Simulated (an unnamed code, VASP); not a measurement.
**Ba3H8 in VASP and in the unnamed code**

File INCAR:

```
  PREC = Accurate
  ENCUT = 500
  EDIFF = 1E-7
  ISMEAR = 0
  SIGMA = 0.1
  LREAL = False
  LASPH = True
  NELM = 120
  ALGO = Normal
  ISIF = 3
  LWAVE = False
  LCHARG = False
  GGA = PE
  IBRION = 2
  NSW = 90
  EDIFFG = -0.04
  GGA_COMPAT = False
  NELMIN = 4
```

File KPOINTS:

```
Automatic mesh
0
Gamma
  4 4 4
```

File POSCAR:

```
Ba3H8
1.0
    0.0000000000      4.4083274500      4.4083274500
    4.4083274500      0.0000000000      4.4083274500
    4.4083274500      4.4083274500      0.0000000000
Ba H
3 8
Direct
    0.2500000000      0.2500000000      0.2500000000
    0.7500000000      0.7500000000      0.7500000000
    0.0000000000      0.0000000000      0.0000000000
    0.3984353500      0.3984353500      0.3984353500
    0.3984353500      0.3984353500      0.8046939600
    0.3984353500      0.8046939600      0.3984353500
    0.8046939600      0.3984353500      0.3984353500
    0.6015646500      0.6015646500      0.1953060400
    0.6015646500      0.6015646500      0.6015646500
    0.6015646500      0.1953060400      0.6015646500
    0.1953060400      0.6015646500      0.6015646500
```

Input for the unnamed code:

```yaml
crystal:
  lattice:
    - [0.0, 4.40832745, 4.40832745]
    - [4.40832745, 0.0, 4.40832745]
    - [4.40832745, 4.40832745, 0.0]
  atoms:
    - { symbol: Ba, position: [0.25, 0.25, 0.25] }
    - { symbol: Ba, position: [0.75, 0.75, 0.75] }
    - { symbol: Ba, position: [0.0, 0.0, 0.0] }
    - { symbol: H, position: [0.39843535, 0.39843535, 0.39843535] }
    - { symbol: H, position: [0.39843535, 0.39843535, 0.80469396] }
    - { symbol: H, position: [0.39843535, 0.80469396, 0.39843535] }
    - { symbol: H, position: [0.80469396, 0.39843535, 0.39843535] }
    - { symbol: H, position: [0.60156465, 0.60156465, 0.19530604] }
    - { symbol: H, position: [0.60156465, 0.60156465, 0.60156465] }
    - { symbol: H, position: [0.60156465, 0.19530604, 0.60156465] }
    - { symbol: H, position: [0.19530604, 0.60156465, 0.60156465] }
basis:
  ecutwfc: 420
kpoints:
  mp_grid: { grid: [4, 4, 4] }
hamiltonian:
  xc: pbe
scf:
  occupations: { method: gaussian, width: 0.1 }
  lower_state_search: "off"
output:
  forces: true
  stress: true
  eigenvalues: true
relax:
  adjacent_minimum: "off"
  f_tol: 0.04
  max_steps: 70
  cell: { stress_tol: 0.4 }
```

Alike in both runs: task relaxation of cell and atoms; functional PBE; k mesh 4 × 4 × 4; occupations gaussian, width 0.1 eV; no spin polarisation.

|  | VASP | unnamed code |
| --- | --- | --- |
| version | VASP 6.6.1 | unnamed code |
| potentials or method | VASP PAW PBE potentials, release 64 (Ba_sv, H), cutoff 500 eV | scalar-relativistic, plane waves, PAW |
| valence electrons in the cell | 38 | 38 |

```tsv
	VASP	unnamed code	unnamed code less VASP
gap on the k mesh at the Fermi level, each at its own relaxed structure (eV)	none	none	-
relaxed volume (Å³/atom)	21.87	21.74	-0.132
relaxed cell length with the largest relative difference (Å)	6.981	6.967	-0.0141
```

A gap of «none» marks a metal or a gap that the smearing closes.

Neither program's run includes spin-orbit coupling. Noted on VASP's run: the volume moved by over 15 %.

Cost of the runs:

|  | VASP | unnamed code |
| --- | --- | --- |
| wall time | not given | 73 s |
| run on | 1 core | 1 thread |
| processor | Intel Xeon 6975P-C (Granite Rapids) | Arm Neoverse N1 |
| launch command | `mpirun -np 1 vasp_std > vasp.out` | `dft run input.yaml --threads 1 --pin off --max-ram 2560MiB --backend cpu --events-out ev --progress --plain --runs-dir out` |

Each run was timed once on a shared host, so it is rough. The unnamed code's time covers its whole relaxation, of 11 steps. The unnamed code was a development build. These times show the scale of the cost.
